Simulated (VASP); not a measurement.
# ZnS (F-43m) in VASP: a series of runs

Runs on ZnS. Level: r2SCAN. Tasks: single point, relaxation of cell and atoms.

Everything below comes from runs of VASP 6.6.1. Logs are shortened: lines on timing, memory, paths and dates and some standing lists are left out, and cuts for length are marked.

## 1. The cell of the first run

Symmetry: F-43m, No. 216, cubic system. The conventional cell has a = 5.210 Å, b = 5.210 Å, c = 5.210 Å, α = 90.00°, β = 90.00°, γ = 90.00°. Within 3.0 Å of Zn (site symmetry -43m) lie 4 S at 2.26 Å. Within 3.0 Å of S (site symmetry -43m) lie 4 Zn at 2.26 Å.

## 2. Single point, r2SCAN

POSCAR

```
ZnS
1.0
    0.0000000000      2.6050908162      2.6050908162
    2.6050908162      0.0000000000      2.6050908162
    2.6050908162      2.6050908162      0.0000000000
Zn S
1 1
Direct
    0.2500000000      0.2500000000      0.2500000000
    0.0000000000      0.0000000000      0.0000000000
```

INCAR.step1

```
ALGO     = Normal         # electronic algorithm
EDIFF    = 1E-5           # SCF threshold, eV
ENCUT    = 550            # plane-wave cutoff, eV
GGA      = PE             # functional
GGA_COMPAT= F            
ISMEAR   = 0              # smearing method
LASPH    = T              # aspherical terms in the spheres
LCHARG   = F              # write CHGCAR
LREAL    = F              # projectors in reciprocal space
LWAVE    = T              # write WAVECAR
NBANDS   = 16             # bands
NELM     = 120            # most SCF steps
PREC     = Accurate       # precision mode
SIGMA    = 0.01           # smearing width, eV
```

INCAR.step2

```
ALGO     = Normal         # electronic algorithm
EDIFF    = 1E-6           # SCF threshold, eV
ENCUT    = 550            # plane-wave cutoff, eV
GGA_COMPAT= F            
ISIF     = 2              # what is computed and relaxed
ISMEAR   = 0              # smearing method
ISTART   = 1            
LASPH    = T              # aspherical terms in the spheres
LCHARG   = F              # write CHGCAR
LMIXTAU  = T            
LREAL    = F              # projectors in reciprocal space
LWAVE    = F              # write WAVECAR
METAGGA  = R2SCAN         # meta-GGA
NBANDS   = 16             # bands
NELM     = 120            # most SCF steps
PREC     = Accurate       # precision mode
SIGMA    = 0.01           # smearing width, eV
```

KPOINTS

```
k-points
0
Gamma
  6 6 6
```

Potentials or basis: VASP PAW PBE potentials, release 64 (Zn, S).

Command:

```console
> cat potpaw_PBE.64/Zn/POTCAR potpaw_PBE.64/S/POTCAR > POTCAR
> cp INCAR.step1 INCAR
> mpirun -np 1 vasp_std > vasp.out
> cp INCAR.step2 INCAR
> mpirun -np 1 vasp_std > vasp.out
```

OUTCAR:

```text
EDIFF = 1E-6
   ENCUT = 550
   ISIF = 2
   ISMEAR = 0
   ISTART = 1
   LASPH = T
   LREAL = F
   METAGGA = R2SCAN
   NELM = 120
   PREC = Accurate

 ion  position               nearest neighbor table
   1  0.250  0.250  0.250-   2 2.26   2 2.26   2 2.26   2 2.26
   2  0.000  0.000  0.000-   1 2.26   1 2.26   1 2.26   1 2.26

  LATTYP: Found a face centered cubic cell.
 ALAT       =     5.2101816324

  Lattice vectors:

 A1 = (   0.0000000000,   2.6050908162,   2.6050908162)
 A2 = (   2.6050908162,   0.0000000000,   2.6050908162)
 A3 = (   2.6050908162,   2.6050908162,   0.0000000000)

Analysis of symmetry for initial positions (statically):
=====================================================================
 Subroutine PRICEL returns:
 Original cell was already a primitive cell.

 Routine SETGRP: Setting up the symmetry group for a
 face centered cubic supercell.

 Subroutine GETGRP returns: Found 24 space group operations
 (whereof 24 operations were pure point group operations)
 out of a pool of 48 trial point group operations.

The static configuration has the point symmetry T_d .

Analysis of symmetry for dynamics (positions and initial velocities):
=====================================================================
 Subroutine PRICEL returns:
 Original cell was already a primitive cell.

 Routine SETGRP: Setting up the symmetry group for a
 face centered cubic supercell.

 Subroutine GETGRP returns: Found 24 space group operations
 (whereof 24 operations were pure point group operations)
 out of a pool of 48 trial point group operations.

The dynamic configuration has the point symmetry T_d .

 Subroutine INISYM returns: Found 24 space group operations
 (whereof 24 operations are pure point group operations),
 and found     1 'primitive' translations

----------------------------------------------------------------------------------------

                                     Primitive cell

  volume of cell :      35.3589

  direct lattice vectors                    reciprocal lattice vectors
     0.000000000  2.605090816  2.605090816    -0.191931888  0.191931888  0.191931888
     2.605090816  0.000000000  2.605090816     0.191931888 -0.191931888  0.191931888
     2.605090816  2.605090816  0.000000000     0.191931888  0.191931888 -0.191931888

  length of vectors
     3.684154763  3.684154763  3.684154763     0.332435782  0.332435782  0.332435782

  position of ions in fractional coordinates (direct lattice)
     0.250000000  0.250000000  0.250000000
     0.000000000  0.000000000  0.000000000

  ion indices of the primitive-cell ions
   primitive index   ion index
                 1           1
                 2           2

----------------------------------------------------------------------------------------

 KPOINTS: k-points

Automatic generation of k-mesh.
 Grid dimensions read from file:
 generate k-points for:    6    6    6

 Generating k-lattice:

  Cartesian coordinates                     Fractional coordinates (reciprocal lattice)
    -0.031988648  0.031988648  0.031988648     0.166666667  0.000000000  0.000000000
     0.031988648 -0.031988648  0.031988648     0.000000000  0.166666667  0.000000000
     0.031988648  0.031988648 -0.031988648     0.000000000  0.000000000  0.166666667

  Length of vectors
     0.055405964  0.055405964  0.055405964

  Shift w.r.t. Gamma in fractional coordinates (k-lattice)
     0.000000000  0.000000000  0.000000000

 Subroutine IBZKPT returns following result:
 ===========================================

 Found     16 irreducible k-points:

 Following reciprocal coordinates:
            Coordinates               Weight
  0.000000  0.000000  0.000000      1.000000
  0.166667  0.000000  0.000000      8.000000
  0.333333  0.000000  0.000000      8.000000
  0.500000  0.000000  0.000000      4.000000
  0.166667  0.166667  0.000000      6.000000
  0.333333  0.166667  0.000000     24.000000
[... 8 lines left out ...]
 -0.333333  0.333333  0.166667     24.000000
 -0.333333  0.500000  0.166667     12.000000
   k-points           NKPTS =     16   k-points in BZ     NKDIM =     16   number of bands    NBANDS=     16
   number of dos      NEDOS =    301   number of ions     NIONS =      2
   total plane-waves  NPLWV =  21952
   dimension x,y,z NGX =    28 NGY =   28 NGZ =   28
   dimension x,y,z NGXF=    56 NGYF=   56 NGZF=   56
   ions per type =               1   1
   NGX,Y,Z   is equivalent  to a cutoff of  12.63, 12.63, 12.63 a.u.
   NGXF,Y,Z  is equivalent  to a cutoff of  25.27, 25.27, 25.27 a.u.
 SYSTEM =  unknown system
   PREC   = accura    normal or accurate (medium, high low for compatibility)
   ISTART =      1    job   : 0-new  1-cont  2-samecut
   ICHARG =      0    charge: 1-file 2-atom 10-const
   ISPIN  =      1    spin polarized calculation?
   LNONCOLLINEAR =      F non collinear calculations
   LSORBIT =      F    spin-orbit coupling
   LASPH  =      T    aspherical Exc in radial PAW
   ENCUT  =  550.0 eV  40.42 Ry    6.36 a.u.   7.04  7.04  7.04*2*pi/ulx,y,z
   NELM   =    120;   NELMIN=  2; NELMDL=  0     # of ELM steps
   EDIFF  = 0.1E-05   stopping-criterion for ELM
   LREAL  =      F    real-space projection
   EDIFFG = 0.1E-04   stopping-criterion for IOM
   NSW    =      0    number of steps for IOM
   IBRION =     -1    ionic relax: 0-MD 1-quasi-New 2-CG
   NFREE  =      0    steps in history (QN), initial steepest desc. (CG)
   ISIF   =      2    stress and relaxation
   ISYM   =      2    0-nonsym 1-usesym 2-fastsym
   POTIM  = 0.5000    time-step for ionic-motion
   TEBEG  =    0.0;   TEEND  =   0.0 temperature during run
   PSTRESS=    0.0 pullay stress
   NELECT =      18.0000    total number of electrons
   NUPDOWN=      -1.0000    fix difference up-down
   EMIN   =  10.00;   EMAX   =-10.00  energy-range for DOS
   EFERMI =   0.00;   METHOD = LEGACY
   ISMEAR =     0;   SIGMA  =   0.01  broadening in eV -4-tet -1-fermi 0-gaus
   EFERMI_NEDOS =   21; number of points for ismear=-14 and -15
   IALGO  =     38    algorithm
   IMIX   =      4    mixing-type and parameters
     AMIX     =   0.40;   BMIX     =  1.00
     AMIX_MAG =   1.60;   BMIX_MAG =  1.00
  volume/ion in A,a.u.               =      17.68       119.31
  Fermi-wavevector in a.u.,A,eV,Ry     =   1.307172  2.470197 23.248263  1.708699
  Thomas-Fermi vector in A             =   2.437925
   LORBIT       =      0    0 simple, 1 ext, 2 COOP (PROOUT), +10 PAW based schemes
   METAGGA = R2SCAN    functional components
   LHFCALC =     F    Hartree Fock is set to
   AEXX    =    0.0000 exact exchange contribution
   IVDW    =     0    specifies the selected vdW correction
   LEPSILON=     F    determine dielectric tensor
   LRPA    =     F    only Hartree local field effects (RPA)
 non-spin polarized calculation
 Gauss-broadening in eV      SIGMA  =   0.01
  energy-cutoff  :      550.00
  volume of cell :       35.36
 maximum number of plane-waves:      1056
   NGX = 15   NGY = 15   NGZ = 15

 number of electron      17.9999985 magnetization

 Free energy of the ion-electron system (eV)
  ---------------------------------------------------
  ext. energy  EPLUGINS =         0.00000000
  ---------------------------------------------------
  free energy    TOTEN  =       -18.75661929 eV

  energy without entropy =      -18.75661929  energy(sigma->0) =      -18.75661929

 E-fermi :   3.0003     XC(G=0): -10.8514

 val. band max:        2.9355807601   @ k =   0.0000   0.0000   0.0000
 cond. band min:       6.1367895191   @ k =   0.0000   0.0000   0.0000
 fundamental gap:      3.2012087590
 Fermi energy:         3.0002515882

 k-point     1 :       0.0000    0.0000    0.0000
  band No.  band energies     occupation
      1     -11.5980      2.00000
      2      -4.0808      2.00000
      3      -4.0808      2.00000
      4      -4.0808      2.00000
      5      -3.3840      2.00000
      6      -3.3840      2.00000
[... 8 lines left out ...]
     15      15.3459      0.00000
     16      16.1598      0.00000

 k-point     2 :       0.1667    0.0000    0.0000
  band No.  band energies     occupation
      1     -11.3484      2.00000
      2      -4.0874      2.00000
      3      -4.0343      2.00000
      4      -4.0343      2.00000
      5      -3.3867      2.00000
      6      -3.3867      2.00000
[... 8 lines left out ...]
     15      14.4798      0.00000
     16      16.7235      0.00000

 k-point     3 :       0.3333    0.0000    0.0000
  band No.  band energies     occupation
      1     -10.7731      2.00000
      2      -3.9555      2.00000
      3      -3.9555      2.00000
      4      -3.9500      2.00000
      5      -3.3690      2.00000
      6      -3.3690      2.00000
[... 8 lines left out ...]
     15      15.2526      0.00000
     16      15.7954      0.00000

 k-point     4 :       0.5000    0.0000    0.0000
  band No.  band energies     occupation
      1     -10.4322      2.00000
      2      -3.9266      2.00000
      3      -3.9266      2.00000
      4      -3.3443      2.00000
      5      -3.3443      2.00000
      6      -3.3154      2.00000
[... 8 lines left out ...]
     15      17.2685      0.00000
     16      17.2685      0.00000
[... 172 lines left out ...]
 k-point    14 :       0.5000    0.3333    0.1667
  band No.  band energies     occupation
      1     -10.3696      2.00000
      2      -4.0089      2.00000
      3      -3.8468      2.00000
      4      -3.7115      2.00000
      5      -3.3608      2.00000
      6      -3.3053      2.00000
[... 8 lines left out ...]
     15      18.2074      0.00000
     16      18.9692      0.00000

 k-point    15 :      -0.3333    0.3333    0.1667
  band No.  band energies     occupation
      1     -10.1360      2.00000
      2      -3.9307      2.00000
      3      -3.7894      2.00000
      4      -3.4779      2.00000
      5      -3.4122      2.00000
      6      -3.0108      2.00000
[... 8 lines left out ...]
     15      18.0363      0.00000
     16      18.7057      0.00000

 k-point    16 :      -0.3333    0.5000    0.1667
  band No.  band energies     occupation
      1     -10.0296      2.00000
      2      -4.0144      2.00000
      3      -3.6773      2.00000
      4      -3.5761      2.00000
      5      -3.3588      2.00000
      6      -2.9338      2.00000
[... 8 lines left out ...]
     15      17.9168      0.00000
     16      19.2540      0.00000

------------------------ aborting loop because EDIFF is reached ----------------------------------------

  FORCE on cell =-STRESS in cart. coord.  units (eV):
  Direction    XX          YY          ZZ          XY          YZ          ZX
  --------------------------------------------------------------------------------------
  -------------------------------------------------------------------------------------
  Total        2.1970369      2.1970369      2.1970369      0.0000000      0.0000000      0.0000000
  in kB       99.5518482     99.5518482     99.5518482      0.0000000      0.0000000      0.0000000
  external PRESSURE =      99.5518482 kB  Pullay stress =       0.0000000 kB

 VOLUME and BASIS-vectors are now :
 -----------------------------------------------------------------------------
  energy-cutoff  :      550.00
  volume of cell :       35.36
      direct lattice vectors                 reciprocal lattice vectors
     0.000000000  2.605090816  2.605090816    -0.191931888  0.191931888  0.191931888
     2.605090816  0.000000000  2.605090816     0.191931888 -0.191931888  0.191931888
     2.605090816  2.605090816  0.000000000     0.191931888  0.191931888 -0.191931888

 POSITION                                       TOTAL-FORCE (eV/Angst)
 -----------------------------------------------------------------------------------
      1.30255      1.30255      1.30255        -0.000000     -0.000000     -0.000000
      0.00000      0.00000      0.00000         0.000000      0.000000      0.000000
 -----------------------------------------------------------------------------------
    total drift:                               -0.000000     -0.000000      0.000001

  FREE ENERGIE OF THE ION-ELECTRON SYSTEM (eV)
  ---------------------------------------------------
  free  energy   TOTEN  =       -18.7566192853 eV

  energy  without entropy=      -18.7566192853  energy(sigma->0) =      -18.75661929
```

Wall time 72 s (1 thread of Intel Xeon 8481C, shared host); peak memory 0.16 GiB.

Results:

| Property | Result |
| --- | --- |
| Free energy | -18.7566 eV |
| Pressure | 10.0 GPa |
| Band gap on the k mesh | 3.20 eV |

Levels at points of the mesh, in eV from the valence-band top:
```
           k point  band 5  band 6  band 7  band 8  band 9  band 10  band 11  band 12  band 13  band 14
(0.00, 0.00, 0.00)   -6.32   -6.32    0.00    0.00    0.00     3.20     6.78     6.78     6.78    12.41
(0.50, 0.00, 0.00)   -6.28   -6.25   -6.03   -1.06   -1.06     4.02     7.29     7.29     9.82    13.50
(0.50, 0.50, 0.00)   -6.22   -6.06   -5.07   -2.72   -2.72     3.46     4.41    12.68    13.59    13.59
```

Caveat: the cell stands under pressure; the PAW data sets were made with another functional, which shifts forces and pressure a little.

(Continued in part 2 of 2.)
